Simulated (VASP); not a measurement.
# Gd (Im-3m) in VASP: a series of runs

Gd is run at these levels: PBE; tasks: relaxation of cell and atoms, single point.

Program: VASP 6.6.1. These are calculated values, not measurements. Logs are shortened: lines on timing, memory, paths and dates and some standing lists are left out, and cuts for length are marked.

## Step 1: The cell of the first run

The structure is cubic, space group Im-3m (No. 229). Conventional cell: a = 3.891 Å, b = 3.891 Å, c = 3.891 Å, α = 90.00°, β = 90.00°, γ = 90.00°. Within 4.4 Å of Gd (site symmetry m-3m) lie 14 Gd at 3.37 to 3.89 Å.

This isn't the form of Gd at room conditions, which is hcp.

## Step 2: Relaxation of cell and atoms, PBE, collinear spin, ferromagnetic start, target pressure 4.4 GPa, at which the enthalpy is minimised

INCAR reads:

```
ALGO = Normal
EDIFF = 1E-6
EDIFFG = -0.005
ENCUT = 600
GGA = PE
IBRION = 2
ISIF = 3
ISMEAR = -1
ISPIN = 2
LASPH = True
LCHARG = False
LMAXMIX = 6
LORBIT = 11
LREAL = False
LWAVE = False
MAGMOM = 7
NELM = 150
NSW = 60
PREC = Accurate
PSTRESS = 44.0
SIGMA = 0.1
```

KPOINTS reads:

```
k-points
0
Gamma
  14 14 14
```

POSCAR reads:

```
Gd
1.0
   -1.9457068641      1.9457068641      1.9457068641
    1.9457068641     -1.9457068641      1.9457068641
    1.9457068641      1.9457068641     -1.9457068641
Gd
1
Direct
    0.0000000000      0.0000000000      0.0000000000
```

Potentials or basis: VASP PAW PBE potentials, release 64 (Gd).

Launch:

```sh
$ cat potpaw_PBE.64/Gd/POTCAR > POTCAR
$ mpirun -np 1 vasp_std > vasp.out
```

OUTCAR:

```text
EDIFF = 1E-6
   EDIFFG = -0.005
   ENCUT = 600
   GGA = PE
   IBRION = 2
   ISIF = 3
   ISMEAR = -1
   ISPIN = 2
   LASPH = True
   LORBIT = 11
   LREAL = False
   NELM = 150
   NSW = 60
   PREC = Accurate
   PSTRESS = 44.0

 ion  position               nearest neighbor table
   1  0.000  0.000  0.000-

  LATTYP: Found a body centered cubic cell.
 ALAT       =     3.8914137282

  Lattice vectors:

 A1 = (  -1.9457068641,   1.9457068641,   1.9457068641)
 A2 = (   1.9457068641,  -1.9457068641,   1.9457068641)
 A3 = (   1.9457068641,   1.9457068641,  -1.9457068641)

Analysis of symmetry for initial positions (statically):
=====================================================================
 Subroutine PRICEL returns:
 Original cell was already a primitive cell.

 Routine SETGRP: Setting up the symmetry group for a
 body centered cubic supercell.

 Subroutine GETGRP returns: Found 48 space group operations
 (whereof 48 operations were pure point group operations)
 out of a pool of 48 trial point group operations.

The static configuration has the point symmetry O_h .

Analysis of symmetry for dynamics (positions and initial velocities):
=====================================================================
 Subroutine PRICEL returns:
 Original cell was already a primitive cell.

 Routine SETGRP: Setting up the symmetry group for a
 body centered cubic supercell.

 Subroutine GETGRP returns: Found 48 space group operations
 (whereof 48 operations were pure point group operations)
 out of a pool of 48 trial point group operations.

The dynamic configuration has the point symmetry O_h .

Analysis of structural, dynamic, and magnetic symmetry:
=====================================================================
 Subroutine PRICEL returns:
 Original cell was already a primitive cell.

 Routine SETGRP: Setting up the symmetry group for a
 body centered cubic supercell.

 Subroutine GETGRP returns: Found 48 space group operations
 (whereof 48 operations were pure point group operations)
 out of a pool of 48 trial point group operations.

The overall configuration has the point symmetry O_h .

 Subroutine INISYM returns: Found 48 space group operations
 (whereof 48 operations are pure point group operations),
 and found     1 'primitive' translations

----------------------------------------------------------------------------------------

                                     Primitive cell

  volume of cell :      29.4640

  direct lattice vectors                    reciprocal lattice vectors
    -1.945706864  1.945706864  1.945706864     0.000000000  0.256976017  0.256976017
     1.945706864 -1.945706864  1.945706864     0.256976017  0.000000000  0.256976017
     1.945706864  1.945706864 -1.945706864     0.256976017  0.256976017  0.000000000

  length of vectors
     3.370063145  3.370063145  3.370063145     0.363418968  0.363418968  0.363418968

  position of ions in fractional coordinates (direct lattice)
     0.000000000  0.000000000  0.000000000

  ion indices of the primitive-cell ions
   primitive index   ion index
                 1           1

----------------------------------------------------------------------------------------

 KPOINTS: k-points

Automatic generation of k-mesh.
 Grid dimensions read from file:
 generate k-points for:   14   14   14

 Generating k-lattice:

  Cartesian coordinates                     Fractional coordinates (reciprocal lattice)
     0.000000000  0.018355430  0.018355430     0.071428571  0.000000000  0.000000000
     0.018355430  0.000000000  0.018355430     0.000000000  0.071428571  0.000000000
     0.018355430  0.018355430  0.000000000     0.000000000  0.000000000  0.071428571

  Length of vectors
     0.025958498  0.025958498  0.025958498

  Shift w.r.t. Gamma in fractional coordinates (k-lattice)
     0.000000000  0.000000000  0.000000000

 Subroutine IBZKPT returns following result:
 ===========================================

 Found    104 irreducible k-points:

 Following reciprocal coordinates:
            Coordinates               Weight
  0.000000  0.000000  0.000000      1.000000
  0.071429  0.000000  0.000000     12.000000
  0.142857  0.000000  0.000000     12.000000
  0.214286  0.000000  0.000000     12.000000
  0.285714  0.000000  0.000000     12.000000
  0.357143  0.000000  0.000000     12.000000
[... 16 lines left out ...]
  0.285714  0.285714  0.000000     24.000000
  0.357143  0.285714 -0.000000     24.000000
 [... further k-points ...]
   k-points           NKPTS =    104   k-points in BZ     NKDIM =    104   number of bands    NBANDS=     17
   number of dos      NEDOS =    301   number of ions     NIONS =      1
   total plane-waves  NPLWV =  21952
   dimension x,y,z NGX =    28 NGY =   28 NGZ =   28
   dimension x,y,z NGXF=    56 NGYF=   56 NGZF=   56
   ions per type =               1
   NGX,Y,Z   is equivalent  to a cutoff of  13.81, 13.81, 13.81 a.u.
   NGXF,Y,Z  is equivalent  to a cutoff of  27.62, 27.62, 27.62 a.u.
 SYSTEM =  unknown system
   PREC   = accura    normal or accurate (medium, high low for compatibility)
   ISTART =      0    job   : 0-new  1-cont  2-samecut
   ICHARG =      2    charge: 1-file 2-atom 10-const
   ISPIN  =      2    spin polarized calculation?
   LNONCOLLINEAR =      F non collinear calculations
   LSORBIT =      F    spin-orbit coupling
   LASPH  =      T    aspherical Exc in radial PAW
   ENCUT  =  600.0 eV  44.10 Ry    6.64 a.u.   6.73  6.73  6.73*2*pi/ulx,y,z
   NELM   =    150;   NELMIN=  2; NELMDL= -5     # of ELM steps
   EDIFF  = 0.1E-05   stopping-criterion for ELM
   LREAL  =      F    real-space projection
   EDIFFG = -.5E-02   stopping-criterion for IOM
   NSW    =     60    number of steps for IOM
   IBRION =      2    ionic relax: 0-MD 1-quasi-New 2-CG
   NFREE  =      1    steps in history (QN), initial steepest desc. (CG)
   ISIF   =      3    stress and relaxation
   ISYM   =      2    0-nonsym 1-usesym 2-fastsym
   POTIM  = 0.5000    time-step for ionic-motion
   TEBEG  =    0.0;   TEEND  =   0.0 temperature during run
   PSTRESS=   44.0 pullay stress
   NELECT =      18.0000    total number of electrons
   NUPDOWN=      -1.0000    fix difference up-down
   EMIN   =  10.00;   EMAX   =-10.00  energy-range for DOS
   EFERMI =   0.00;   METHOD = LEGACY
   ISMEAR =    -1;   SIGMA  =   0.10  broadening in eV -4-tet -1-fermi 0-gaus
   EFERMI_NEDOS =   21; number of points for ismear=-14 and -15
   IALGO  =     38    algorithm
   IMIX   =      4    mixing-type and parameters
     AMIX     =   0.40;   BMIX     =  1.00
     AMIX_MAG =   1.60;   BMIX_MAG =  1.00
  volume/ion in A,a.u.               =      29.46       198.83
  Fermi-wavevector in a.u.,A,eV,Ry     =   1.389105  2.625027 26.253957  1.929611
  Thomas-Fermi vector in A             =   2.513167
   LORBIT       =     11    0 simple, 1 ext, 2 COOP (PROOUT), +10 PAW based schemes
   GGA     = PE    functional components
   LHFCALC =     F    Hartree Fock is set to
   AEXX    =    0.0000 exact exchange contribution
   IVDW    =     0    specifies the selected vdW correction
   LEPSILON=     F    determine dielectric tensor
   LRPA    =     F    only Hartree local field effects (RPA)
 conjugate gradient relaxation of ions
 spin polarized calculation
  energy-cutoff  :      600.00
  volume of cell :       29.46
 maximum number of plane-waves:       998
   NGX = 13   NGY = 13   NGZ = 13

--------------------------------------- Ionic step        1  -------------------------------------------

 number of electron      18.0000004 magnetization       7.5770689

 Free energy of the ion-electron system (eV)
  ---------------------------------------------------
  ext. energy  EPLUGINS =         0.00000000
  ---------------------------------------------------
  free energy    TOTEN  =       -11.59213622 eV

  energy without entropy =      -11.53128233  energy(sigma->0) =      -11.56170928

------------------------ aborting loop because EDIFF is reached ----------------------------------------

  FORCE on cell =-STRESS in cart. coord.  units (eV):
  Direction    XX          YY          ZZ          XY          YZ          ZX
  --------------------------------------------------------------------------------------
  -------------------------------------------------------------------------------------
  Total        0.8399246      0.8399246      0.8399246     -0.0000000     -0.0000000     -0.0000000
  in kB       45.6729070     45.6729070     45.6729070     -0.0000000     -0.0000000     -0.0000000
  external PRESSURE =       1.6729070 kB  Pullay stress =      44.0000000 kB
[... 90 lines left out ...]
  FREE ENERGIE OF THE ION-ELECTRON SYSTEM (eV)
  ---------------------------------------------------
  free  energy   TOTEN  =       -11.6071365235 eV

  energy  without entropy=      -11.5438909904  energy(sigma->0) =      -11.57551376

  enthalpy is  TOTEN    =       -10.7834797600 eV   P V=        0.8236567635

[... ionic steps 4 to 13 ...]

--------------------------------------- Ionic step       14  -------------------------------------------

 number of electron      18.0000001 magnetization       7.5782474

------------------------ aborting loop because EDIFF is reached ----------------------------------------

  FORCE on cell =-STRESS in cart. coord.  units (eV):
  Direction    XX          YY          ZZ          XY          YZ          ZX
  --------------------------------------------------------------------------------------
  -------------------------------------------------------------------------------------
  Total        0.8742684      0.8742684      0.8742684     -0.0000000      0.0000000      0.0000000
  in kB       47.0520877     47.0520877     47.0520877     -0.0000000      0.0000000      0.0000000
  external PRESSURE =       3.0520877 kB  Pullay stress =      44.0000000 kB
[... 59 lines left out ...]
  enthalpy is  TOTEN    =       -10.7836022244 eV   P V=        0.8181192431

--------------------------------------- Ionic step       16  -------------------------------------------

 number of electron      18.0000001 magnetization       7.5782355

 Free energy of the ion-electron system (eV)
  ---------------------------------------------------
  ext. energy  EPLUGINS =         0.00000000
  ---------------------------------------------------
  free energy    TOTEN  =       -11.60200363 eV

  energy without entropy =      -11.53950270  energy(sigma->0) =      -11.57075316

 E-fermi :   3.4986     XC(G=0): -10.4460

 val. band max:        3.4938435788   @ k =  -0.3571  -0.4286   0.1429
 cond. band min:       3.5050000645   @ k =   0.2857   0.0714   0.0000
 fundamental gap:      0.0111564857
 Fermi energy:         3.4986110820

 spin component 1

 k-point     1 :       0.0000    0.0000    0.0000
  band No.  band energies     occupation
      1     -41.6188      1.00000
      2     -18.5266      1.00000
      3     -18.5266      1.00000
      4     -18.5266      1.00000
      5      -1.7165      1.00000
      6      -1.2333      1.00000
[... 9 lines left out ...]
     16       7.3675      0.00000
     17       7.3675      0.00000
[... 443 lines left out ...]
      1     -41.5002      1.00000
      2     -19.2737      1.00000
      3     -19.1248      1.00000
      4     -18.6484      1.00000
      5      -1.2072      1.00000
      6      -1.1759      1.00000
[... 9 lines left out ...]
     16       8.0210      0.00000
     17      10.7870      0.00000

 [... further k-points ...]

 spin component 2

 k-point     1 :       0.0000    0.0000    0.0000
  band No.  band energies     occupation
      1     -38.3872      1.00000
      2     -16.1145      1.00000
      3     -16.1145      1.00000
      4     -16.1145      1.00000
      5      -0.8025      1.00000
      6       4.0227      0.00527
[... 9 lines left out ...]
     16       8.4259      0.00000
     17       8.4259      0.00000
[... 443 lines left out ...]
      1     -38.2403      1.00000
      2     -17.0043      1.00000
      3     -16.8266      1.00000
      4     -16.2605      1.00000
      5       3.1441      0.97195
      6       3.8611      0.02596
[... 9 lines left out ...]
     16       9.3429      0.00000
     17      12.2865      0.00000

 [... further k-points ...]

------------------------ aborting loop because EDIFF is reached ----------------------------------------

  FORCE on cell =-STRESS in cart. coord.  units (eV):
  Direction    XX          YY          ZZ          XY          YZ          ZX
  --------------------------------------------------------------------------------------
  -------------------------------------------------------------------------------------
  Total        0.8228047      0.8228047      0.8228047      0.0000000      0.0000000      0.0000000
  in kB       44.2368142     44.2368142     44.2368142      0.0000000      0.0000000      0.0000000
  external PRESSURE =       0.2368142 kB  Pullay stress =      44.0000000 kB
[... 16 lines left out ...]
  FREE ENERGIE OF THE ION-ELECTRON SYSTEM (eV)
  ---------------------------------------------------
  free  energy   TOTEN  =       -11.6020036276 eV

  energy  without entropy=      -11.5395026990  energy(sigma->0) =      -11.57075316

  enthalpy is  TOTEN    =       -10.7836036681 eV   P V=        0.8183999594

 reached required accuracy - stopping structural energy minimisation

 total charge

# of ion       s       p       d       f       tot
--------------------------------------------------
    1        2.078   5.554   0.645   6.980  15.258

 magnetization (x)

# of ion       s       p       d       f       tot
--------------------------------------------------
    1        0.003  -0.057   0.242   6.809   6.998
```

Wall time 14 min (1 thread of AMD EPYC 9R45 (Zen 5), shared host); peak memory 0.24 GiB.

What came out:

```yaml
Free_energy: -11.6020 eV
Relaxed_volume: 29.80 Å³/atom
Relaxed_cell: a = 3.383 Å, b = 3.383 Å, c = 3.383 Å, α = 109.47°, β = 109.47°, γ = 109.47°
Space_group_after_relaxing_to_0.1_Å: Im-3m (No. 229)
Energy_change_on_relaxing_the_run_minimises_the_enthalpy: -9.9 meV/atom
Ionic_steps: 16
Pressure_after_relaxing: 4.4 GPa
Net_moment: 7.58 μB per cell
Site_moments: Gd +7.00 μB
Valence_electrons_inside_the_program's_atomic_spheres: Gd 15.26
```

Step by step:
| step | energy change (eV) | largest force (eV/Å) | pressure (GPa) | volume (Å³) |
| --- | --- | --- | --- | --- |
| 1 | 0.0000 | 0.0000 | 4.57 | 29.46 |
| 2 | -0.0040 | 0.0000 | 5.35 | 29.60 |
| 3 | -0.0150 | 0.0000 | 3.92 | 29.99 |
| 4 | -0.0114 | 0.0000 | 3.99 | 29.86 |
| 5 | -0.0079 | 0.0000 | 3.45 | 29.73 |
| 6 | -0.0059 | 0.0000 | 4.67 | 29.66 |
| 7 | -0.0065 | 0.0000 | 4.85 | 29.68 |
| 8 | -0.0071 | 0.0000 | 5.05 | 29.70 |
| 9 | -0.0075 | 0.0000 | 4.66 | 29.71 |
| 10 | -0.0076 | 0.0000 | 4.61 | 29.72 |
| 11 | -0.0111 | 0.0000 | 4.29 | 29.85 |
| 12 | -0.0102 | 0.0000 | 3.98 | 29.81 |
| 13 | -0.0085 | 0.0000 | 4.49 | 29.75 |
| 14 | -0.0090 | 0.0000 | 4.71 | 29.77 |
| 15 | -0.0096 | 0.0000 | 4.56 | 29.79 |
| 16 | -0.0099 | 0.0000 | 4.42 | 29.80 |

Final structure:
```
CELL_PARAMETERS angstrom
-1.95309 1.95309 1.95309
1.95309 -1.95309 1.95309
1.95309 1.95309 -1.95309
ATOMIC_POSITIONS crystal
Gd 0.00000 0.00000 0.00000
```

Caveat: the cell is relaxed towards a set pressure, so the run minimises the enthalpy, not the energy; spin-orbit coupling is left out, which moves the levels of the heavy elements; semilocal functionals describe open f shells poorly, which spoils levels, moments and volumes.

(Continued in part 2 of 2.)
